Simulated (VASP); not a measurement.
Ge:

```xyz
3
Lattice="-2.4000 2.4000 2.4000 2.4000 -2.4000 2.4000 2.4000 2.4000 -2.4000" Properties=species:S:1:pos:R:3 pbc="T T T"
Ge    0.0000    2.4000    0.0000
Ge    0.0000    0.0000    2.4000
Ge    2.4000    0.0000    0.0000
```

The cell was generated, and may not be a known phase.

* Program: VASP 6.6.1
* Task: relaxation of cell and atoms
* Functional: PBE
* Potentials or basis: VASP PAW PBE potentials, release 64 (Ge_d)
* Cutoff: 500 eV
* k mesh: 6 × 6 × 6
* Occupations: gaussian, width 0.1 eV
* Spin: no spin polarisation

At the start: pressure 22.6 GPa; volume 18.43 Å³/atom.

How do energy, volume and symmetry change on relaxing?

Over 3 steps the energy falls by 291.4 meV/atom and the volume is 23.54 Å³/atom (+27.7 %); space group Im-3m (No. 229, to 0.1 Å) before and after.

Step by step:
| step | energy change (eV) | largest force (eV/Å) | pressure (GPa) | volume (Å³) |
| --- | --- | --- | --- | --- |
| 1 | 0.0000 | 0.0000 | 22.60 | 55.30 |
| 2 | -0.7571 | 0.0000 | -4.26 | 78.82 |
| 3 | -0.8743 | 0.0000 | 0.20 | 70.61 |

Final structure:
```yaml
crystal:
  lattice:
    - [-2.60373, 2.60373, 2.60373]
    - [2.60373, -2.60373, 2.60373]
    - [2.60373, 2.60373, -2.60373]
  atoms:
    - { symbol: Ge, position: [0.50000, 0.00000, 0.50000] }
    - { symbol: Ge, position: [0.50000, 0.50000, 0.00000] }
    - { symbol: Ge, position: [0.00000, 0.50000, 0.50000] }
```

Caveat: the volume moved by over 15 % at a fixed basis, so the end points are rough.

The PBE cell relaxation behind this (3 atoms in its input) took 42 s on one MPI rank of Intel Xeon Platinum 8375C (Ice Lake). Command: `mpirun -np 1 vasp_std > vasp.out`. The host was shared, so the time is rough.
